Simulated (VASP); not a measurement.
# H22C6O5 in VASP: notebook

The runs below take H22C6O5 through single point, with PBE.

All numbers are computed with VASP 6.6.1; they aren't measurements. Logs are shortened: lines on timing, memory, paths and dates and some standing lists are left out, and cuts for length are marked.

## Step 1: The cell of the first run

The cell holds a disordered packing, 33 atoms: a = 7.147 Å, b = 7.147 Å, c = 7.147 Å, α = 90.00°, β = 90.00°, γ = 90.00°.

## Step 2: Single point, PBE

Input file INCAR:

```
SYSTEM = H22C6O5
  PREC = Accurate
  ENCUT = 520
  EDIFF = 1E-6
  ISMEAR = -1
  SIGMA = 0.02
  LREAL = Auto
  LASPH = .True.
  NELM = 120
  ALGO = Normal
  ISIF = 2
  LWAVE = .False.
  LCHARG = .False.
  GGA = PE
  NBANDS = 60
  GGA_COMPAT = .False.
```

Input file KPOINTS:

```
Automatic mesh
0
Gamma
  1 1 1
  0 0 0
```

Input file POSCAR:

```
H22C6O5
1.0
    7.1465690000      0.0000000000      0.0000000000
    0.0000000000      7.1465690000      0.0000000000
    0.0000000000      0.0000000000      7.1465690000
C O H
6 5 22
Direct
    0.9671494111      0.8150624447      0.2714869191
    0.9263885929      0.7917225734      0.0591472635
    0.9835348963      0.2604326636      0.6248033147
    0.3340763939      0.4882902551      0.1397873581
    0.7479813040      0.2478811861      0.1646804222
    0.3366370632      0.7177290249      0.7073184349
    0.7235360073      0.7570206067      0.0640307258
    1.0528828589      0.0903650409      0.7128455627
    0.1887759007      0.3779296051      0.0569364124
    0.6246773802      0.1043577694      0.2374006324
    0.5403152198      0.7514375080      0.7286013750
    0.6660258930      0.7376966486     -0.0601547400
    0.9702278114      0.9288932913     -0.0120477393
    0.9952887882      0.6672012822      0.0026026475
    1.1172354174      0.7972916794      0.2910067754
    0.9400594887      0.9584459340      0.3157459195
    0.8948209973      0.7008537943      0.3540440175
    0.8358136611      0.2828490147      0.6324573372
    1.1143389226      0.1232619457      0.8235840163
    1.0322995552      0.3984569379      0.6800885852
    1.0132974299      0.2446068876      0.4756967994
    0.3779715833      0.4057471494      0.2587815216
    0.0994463217      0.3586476252      0.1571803197
    0.4635371183      0.4865691495      0.0553832196
    0.3029285801      0.6454985602      0.1638968294
    0.6676210640      0.3443470566      0.0843901458
    0.6200877652     -0.0227381839      0.1808420236
    0.8101649897      0.3187823416      0.2860393568
    0.8617421871      0.2074981715      0.0697957300
    0.3244074184      0.5774239359      0.6458623712
    0.5894436897      0.7906311406      0.5992945706
    0.2732639956      0.7293709751      0.8404032760
    0.2680587006      0.8310001625      0.6330170464
```

Potentials or basis: VASP PAW PBE potentials, release 64 (C, O, H).

Command:

```
$ cat potpaw_PBE.64/C/POTCAR potpaw_PBE.64/O/POTCAR potpaw_PBE.64/H/POTCAR > POTCAR
$ mpirun -np 1 vasp_gam > vasp.out
```

OUTCAR:

```text
SYSTEM = H22C6O5
   PREC = Accurate
   ENCUT = 520
   EDIFF = 1E-6
   ISMEAR = -1
   LREAL = Auto
   LASPH = .True.
   NELM = 120
   ISIF = 2
   GGA = PE

 ion  position               nearest neighbor table
   1  0.967  0.815  0.271-  15 1.09  16 1.09  17 1.13   2 1.55
   2  0.926  0.792  0.059-  14 1.09  13 1.15   7 1.47   1 1.55
   3  0.984  0.260  0.625-  18 1.07  21 1.09  20 1.12   8 1.46
   4  0.334  0.488  0.140-  22 1.08  24 1.10  25 1.16   9 1.43
   5  0.748  0.248  0.165-  26 1.07  29 1.10  28 1.10  10 1.45
   6  0.337  0.718  0.707-  32 1.06  33 1.09  30 1.10  11 1.48
   7  0.724  0.757  0.064-  12 0.99   2 1.47
   8  0.053  0.090  0.713-  19 0.94   3 1.46
   9  0.189  0.378  0.057-  23 0.97   4 1.43
  10  0.625  0.104  0.237-  27 0.99   5 1.45
  11  0.540  0.751  0.729-  31 1.03   6 1.48
  12  0.666  0.738  0.940-   7 0.99
  13  0.970  0.929  0.988-   2 1.15
  14  0.995  0.667  0.003-   2 1.09
  15  0.117  0.797  0.291-   1 1.09
  16  0.940  0.958  0.316-   1 1.09
  17  0.895  0.701  0.354-   1 1.13
[... 14 lines left out ...]
  32  0.273  0.729  0.840-   6 1.06
  33  0.268  0.831  0.633-   6 1.09

  LATTYP: Found a simple cubic cell.
 ALAT       =     7.1465690000

  Lattice vectors:

 A1 = (   7.1465690000,   0.0000000000,   0.0000000000)
 A2 = (   0.0000000000,   7.1465690000,   0.0000000000)
 A3 = (   0.0000000000,   0.0000000000,   7.1465690000)

Analysis of symmetry for initial positions (statically):
=====================================================================
 Subroutine PRICEL returns:
 Original cell was already a primitive cell.

 Routine SETGRP: Setting up the symmetry group for a
 simple cubic supercell.

 Subroutine GETGRP returns: Found  1 space group operations
 (whereof  1 operations were pure point group operations)
 out of a pool of 48 trial point group operations.

The static configuration has the point symmetry C_1 .

Analysis of symmetry for dynamics (positions and initial velocities):
=====================================================================
 Subroutine PRICEL returns:
 Original cell was already a primitive cell.

 Routine SETGRP: Setting up the symmetry group for a
 simple cubic supercell.

 Subroutine GETGRP returns: Found  1 space group operations
 (whereof  1 operations were pure point group operations)
 out of a pool of 48 trial point group operations.

The dynamic configuration has the point symmetry C_1 .

 Subroutine INISYM returns: Found  1 space group operations
 (whereof  1 operations are pure point group operations),
 and found     1 'primitive' translations

----------------------------------------------------------------------------------------

                                     Primitive cell

  volume of cell :     364.9999

  direct lattice vectors                    reciprocal lattice vectors
     7.146569000  0.000000000  0.000000000     0.139927285  0.000000000  0.000000000
     0.000000000  7.146569000  0.000000000     0.000000000  0.139927285  0.000000000
     0.000000000  0.000000000  7.146569000     0.000000000  0.000000000  0.139927285

  length of vectors
     7.146569000  7.146569000  7.146569000     0.139927285  0.139927285  0.139927285

  position of ions in fractional coordinates (direct lattice)
     0.967149411  0.815062445  0.271486919
     0.926388593  0.791722573  0.059147264
     0.983534896  0.260432664  0.624803315
     0.334076394  0.488290255  0.139787358
     0.747981304  0.247881186  0.164680422
     0.336637063  0.717729025  0.707318435
[... 25 lines left out ...]
     0.273263996  0.729370975  0.840403276
     0.268058701  0.831000162  0.633017046

  ion indices of the primitive-cell ions
   primitive index   ion index
                 1           1
                 2           2
                 3           3
                 4           4
                 5           5
                 6           6
[... 25 lines left out ...]
                32          32
                33          33

----------------------------------------------------------------------------------------

 KPOINTS: Automatic mesh

Automatic generation of k-mesh.
 Grid dimensions read from file:
 generate k-points for:    1    1    1

 Generating k-lattice:

  Cartesian coordinates                     Fractional coordinates (reciprocal lattice)
     0.139927285  0.000000000  0.000000000     1.000000000  0.000000000  0.000000000
     0.000000000  0.139927285  0.000000000     0.000000000  1.000000000  0.000000000
     0.000000000  0.000000000  0.139927285     0.000000000  0.000000000  1.000000000

  Length of vectors
     0.139927285  0.139927285  0.139927285

  Shift w.r.t. Gamma in fractional coordinates (k-lattice)
     0.000000000  0.000000000  0.000000000

 Subroutine IBZKPT returns following result:
 ===========================================

 Found      1 irreducible k-points:

 Following reciprocal coordinates:
            Coordinates               Weight
  0.000000  0.000000  0.000000      1.000000
   k-points           NKPTS =      1   k-points in BZ     NKDIM =      1   number of bands    NBANDS=     60
   number of dos      NEDOS =    301   number of ions     NIONS =     33
   total plane-waves  NPLWV = 157464
   dimension x,y,z NGX =    54 NGY =   54 NGZ =   54
   dimension x,y,z NGXF=   108 NGYF=  108 NGZF=  108
   ions per type =               6   5  22
   NGX,Y,Z   is equivalent  to a cutoff of  12.56, 12.56, 12.56 a.u.
   NGXF,Y,Z  is equivalent  to a cutoff of  25.12, 25.12, 25.12 a.u.
 SYSTEM =  H22C6O5
   PREC   = accura    normal or accurate (medium, high low for compatibility)
   ISTART =      0    job   : 0-new  1-cont  2-samecut
   ICHARG =      2    charge: 1-file 2-atom 10-const
   ISPIN  =      1    spin polarized calculation?
   LNONCOLLINEAR =      F non collinear calculations
   LSORBIT =      F    spin-orbit coupling
   LASPH  =      T    aspherical Exc in radial PAW
   ENCUT  =  520.0 eV  38.22 Ry    6.18 a.u.  13.29 13.29 13.29*2*pi/ulx,y,z
   NELM   =    120;   NELMIN=  2; NELMDL= -5     # of ELM steps
   EDIFF  = 0.1E-05   stopping-criterion for ELM
   LREAL  =      T    real-space projection
   EDIFFG = 0.1E-04   stopping-criterion for IOM
   NSW    =      0    number of steps for IOM
   IBRION =     -1    ionic relax: 0-MD 1-quasi-New 2-CG
   NFREE  =      0    steps in history (QN), initial steepest desc. (CG)
   ISIF   =      2    stress and relaxation
   ISYM   =      2    0-nonsym 1-usesym 2-fastsym
   POTIM  = 0.5000    time-step for ionic-motion
   TEBEG  =    0.0;   TEEND  =   0.0 temperature during run
   PSTRESS=    0.0 pullay stress
   NELECT =      76.0000    total number of electrons
   NUPDOWN=      -1.0000    fix difference up-down
   EMIN   =  10.00;   EMAX   =-10.00  energy-range for DOS
   EFERMI =   0.00;   METHOD = LEGACY
   ISMEAR =    -1;   SIGMA  =   0.02  broadening in eV -4-tet -1-fermi 0-gaus
   EFERMI_NEDOS =   21; number of points for ismear=-14 and -15
   IALGO  =     38    algorithm
   IMIX   =      4    mixing-type and parameters
     AMIX     =   0.40;   BMIX     =  1.00
     AMIX_MAG =   1.60;   BMIX_MAG =  1.00
  volume/ion in A,a.u.               =      11.06        74.64
  Fermi-wavevector in a.u.,A,eV,Ry     =   0.970320  1.833639 12.810177  0.941521
  Thomas-Fermi vector in A             =   2.100446
   LORBIT       =      0    0 simple, 1 ext, 2 COOP (PROOUT), +10 PAW based schemes
   GGA     = PE    functional components
   LHFCALC =     F    Hartree Fock is set to
   AEXX    =    0.0000 exact exchange contribution
   IVDW    =     0    specifies the selected vdW correction
   LEPSILON=     F    determine dielectric tensor
   LRPA    =     F    only Hartree local field effects (RPA)
 non-spin polarized calculation
  energy-cutoff  :      520.00
  volume of cell :      365.00
 maximum number of plane-waves:      4898
 NGX is ok and might be reduce to    54

 number of electron      76.0000003 magnetization

 Free energy of the ion-electron system (eV)
  ---------------------------------------------------
  ext. energy  EPLUGINS =         0.00000000
  ---------------------------------------------------
  free energy    TOTEN  =      -167.25026802 eV

  energy without entropy =     -167.25026802  energy(sigma->0) =     -167.25026802

 E-fermi :  -2.4367     XC(G=0):  -6.3879

 val. band max:       -2.9620075074   @ k =   0.0000   0.0000   0.0000
 cond. band min:       1.6777321328   @ k =   0.0000   0.0000   0.0000
 fundamental gap:      4.6397396402
 Fermi energy:        -2.4366602722

 k-point     1 :       0.0000    0.0000    0.0000
  band No.  band energies     occupation
      1     -22.8316      2.00000
      2     -22.5575      2.00000
      3     -22.2868      2.00000
      4     -21.8947      2.00000
      5     -21.5404      2.00000
      6     -15.3709      2.00000
[... 42 lines left out ...]
     49       5.3360      0.00000
     50       5.5601      0.00000
 [bands above 50 left out]

------------------------ aborting loop because EDIFF is reached ----------------------------------------

  FORCE on cell =-STRESS in cart. coord.  units (eV):
  Direction    XX          YY          ZZ          XY          YZ          ZX
  --------------------------------------------------------------------------------------
  -------------------------------------------------------------------------------------
  Total        1.7782912     -7.2515523      3.2366263     -3.0167645      1.1552968      3.1212853
  in kB        7.8058586    -31.8308906     14.2072613    -13.2421719      5.0712075     13.7009687
  external PRESSURE =      -3.2725902 kB  Pullay stress =       0.0000000 kB

 VOLUME and BASIS-vectors are now :
 -----------------------------------------------------------------------------
  energy-cutoff  :      520.00
  volume of cell :      365.00
      direct lattice vectors                 reciprocal lattice vectors
     7.146569000  0.000000000  0.000000000     0.139927285  0.000000000  0.000000000
     0.000000000  7.146569000  0.000000000     0.000000000  0.139927285  0.000000000
     0.000000000  0.000000000  7.146569000     0.000000000  0.000000000  0.139927285

 POSITION                                       TOTAL-FORCE (eV/Angst)
 -----------------------------------------------------------------------------------
      6.91180      5.82490      1.94020         0.654809     -0.872087     -0.652299
      6.62050      5.65810      0.42270        -1.086254      0.771042      1.463853
      7.02890      1.86120      4.46520         0.821796      0.159672     -0.036409
      2.38750      3.48960      0.99900         0.806367      0.614566     -0.158446
      5.34550      1.77150      1.17690        -0.276388     -1.361519      0.469666
      2.40580      5.12930      5.05490         1.656068      0.013904     -0.795078
[... 25 lines left out ...]
      1.95290      5.21250      6.00600        -0.250100     -0.409194      1.441869
      1.91570      5.93880      4.52390         0.029036      0.100685     -0.822911
 -----------------------------------------------------------------------------------
    total drift:                                0.016201     -0.010304      0.009091

  FREE ENERGIE OF THE ION-ELECTRON SYSTEM (eV)
  ---------------------------------------------------
  free  energy   TOTEN  =      -167.2502680159 eV

  energy  without entropy=     -167.2502680159  energy(sigma->0) =     -167.25026802
```

Run time: 46 s. Hardware: 1 thread of Intel Xeon (Emerald Rapids), shared host; peak memory 0.36 GiB.

Results:

```
Free energy            : -167.2503 eV
Pressure               : -0.3 GPa
Largest force          : 2.376 eV/Å
Band gap on the k mesh : 4.64 eV
```

Forces on the atoms (eV/Å):
```
C    0.655 -0.872 -0.652
C   -1.086  0.771  1.464
C    0.822  0.160 -0.036
C    0.806  0.615 -0.158
C   -0.276 -1.362  0.470
C    1.656  0.014 -0.795
O    0.271  0.306 -0.267
O   -1.363  0.525 -1.874
O   -0.109  0.530 -0.530
O   -0.043  0.324  0.334
O   -0.167  0.696 -2.030
H    0.318  0.302 -0.273
H   -0.662 -1.394  0.133
H    0.190  0.100 -0.248
H    0.349 -0.112  0.263
H   -0.556 -0.123  0.336
H    0.281  0.996 -0.403
H   -1.381 -0.663  0.340
H    1.075  0.779  1.812
H    0.709 -0.797 -0.055
H    0.335  0.223 -0.124
H    0.182  0.481  1.101
H   -0.264 -0.172  0.014
H   -0.619 -0.020 -0.492
H   -0.019 -1.661  0.046
H   -0.546  0.889 -0.427
H    0.910  0.680 -0.570
H   -0.108  0.157 -0.012
H    0.085 -0.672 -0.004
H   -0.545  0.142 -0.035
H   -0.679 -0.532  2.051
H   -0.250 -0.409  1.442
H    0.029  0.101 -0.823
```

Stress tensor (GPa, compression positive):
```
 0.78 -1.32  1.37
-1.32 -3.18  0.51
 1.37  0.51  1.42
```

Caveat: the k points lie up to 0.88 Å⁻¹ apart.

## Step 3: Single point, PBE

Input file INCAR:

```
SYSTEM = H22C6O5
PREC = Accurate ; ENCUT = 520
EDIFF = 1E-6 ; ISMEAR = -1
SIGMA = 0.02 ; LREAL = Auto
LASPH = .True. ; NELM = 120
ALGO = Normal ; ISIF = 2
LWAVE = .False. ; LCHARG = .False.
GGA = PE ; NBANDS = 60
GGA_COMPAT = .False.
```

Input file KPOINTS:

```
regular mesh
0
Gamma
  1 1 1
  0 0 0
```

Input file POSCAR:

```
H22C6O5
1.0
    7.1465690000      0.0000000000      0.0000000000
    0.0000000000      7.1465690000      0.0000000000
    0.0000000000      0.0000000000      7.1465690000
C O H
6 5 22
Direct
    0.9085198786      0.7616242144      0.3033623547
    0.8394797560      0.7188204578      0.0986347435
    1.0117582297      0.2396394690      0.6246214092
    0.2696958499      0.4714849881      0.1150342213
    0.7187225087      0.2342242830      0.1709911427
    0.4654961003      0.7203736506      0.6186884923
    0.6556432884      0.7907290897      0.0561947978
    1.2136453171      0.1942610503      0.6451627347
    0.2313277882      0.2757686940      0.1499740645
    0.5800545688      0.1145724613      0.2429277602
    0.5120359154      0.8694241950      0.7494365478
    0.6325133081      0.7995864869     -0.0824031784
    0.9234920981      0.7868670966     -0.0026446257
    0.8502541569      0.5713790771      0.0710270901
    1.0127517134      0.6592534124      0.3571783887
    0.9669675057      0.9032586126      0.2948967540
    0.7874687840      0.7816618016      0.3870948423
    0.9575224139      0.1407808418      0.5247692984
    1.2094754840      0.1391576853      0.7647026146
    0.9483711694      0.2241914966      0.7648285492
    1.0018233925      0.3924680501      0.5892617842
    0.2326011265      0.5664536367      0.2180486888
    0.3516652536      0.2212390309      0.1812058346
    0.4039420875      0.4932017028      0.0498560918
    0.1618538910      0.4963080885     -0.0040019204
    0.6823414145      0.3710171972      0.2210431327
    0.6224665290     -0.0034841894      0.1925119592
    0.8544799609      0.2093032335      0.2468737096
    0.7346182483      0.2408848218      0.0120897175
    0.5569385813      0.6877566004      0.5045358129
    0.5470877004      0.9811701251      0.6658719730
    0.4494464407      0.5947469338      0.7040161510
    0.3358114922      0.7419784235      0.5489207478
```

Potentials or basis: VASP PAW PBE potentials, release 64 (C, O, H).

Command:

```
$ cat potpaw_PBE.64/C/POTCAR potpaw_PBE.64/O/POTCAR potpaw_PBE.64/H/POTCAR > POTCAR
$ mpirun -np 1 vasp_gam > vasp.out
```

Run time: 76 s. Hardware: 1 thread of Intel Xeon 8481C, shared host; peak memory 0.35 GiB.

The run converged. Its results:

- Free energy: -167.3385 eV
- Pressure: 1.3 GPa
- Largest force: 5.059 eV/Å
- Band gap on the k mesh: 4.46 eV

Forces on the atoms (eV/Å):
```
C    0.294  0.606 -2.064
C   -0.224  0.103  0.644
C    1.572  0.995  0.889
C   -2.220 -2.094 -4.034
C    1.223  0.883  0.335
C   -0.420 -0.638  1.220
O    0.037 -0.389  1.210
O   -1.095  0.806 -1.130
O    0.019  0.672  0.356
O   -0.251  0.352 -0.037
O    0.588  1.323 -2.871
H    0.050  0.290  0.563
H    1.554  0.517 -0.715
H   -0.218 -0.854 -0.102
H   -0.635  0.418 -0.148
H    0.537 -0.055  0.261
H   -0.888 -0.428  1.050
H   -0.662  0.012 -0.535
H    0.742 -0.798  1.623
H   -0.230 -0.114 -0.310
H   -0.186 -0.895 -0.309
H   -0.074  1.182  2.056
H    0.469 -0.728  0.448
H    0.723  0.239  0.161
H    1.100  0.445  0.905
H   -0.296  0.944 -0.107
H   -0.593 -1.569 -0.481
H   -0.172 -0.152 -0.954
H   -0.151 -0.364  1.121
H    1.301  0.234 -0.272
H   -0.555 -1.353  1.360
H    0.028 -0.199  0.090
H   -1.366  0.608 -0.221
```

Stress tensor (GPa, compression positive):
```
 2.21  0.09 -1.50
 0.09  1.78  0.28
-1.50  0.28 -0.15
```

Levels at points of the mesh, in eV from the valence-band top:
| k point | band 34 | band 35 | band 36 | band 37 | band 38 | band 39 | band 40 | band 41 | band 42 | band 43 |
| --- | --- | --- | --- | --- | --- | --- | --- | --- | --- | --- |
| (0.00, 0.00, 0.00) | -1.24 | -0.62 | -0.46 | -0.40 | 0.00 | 4.46 | 5.64 | 6.07 | 6.39 | 6.48 |

Caveat: the k points lie up to 0.88 Å⁻¹ apart; the atoms stand as in a frame of molecular dynamics.
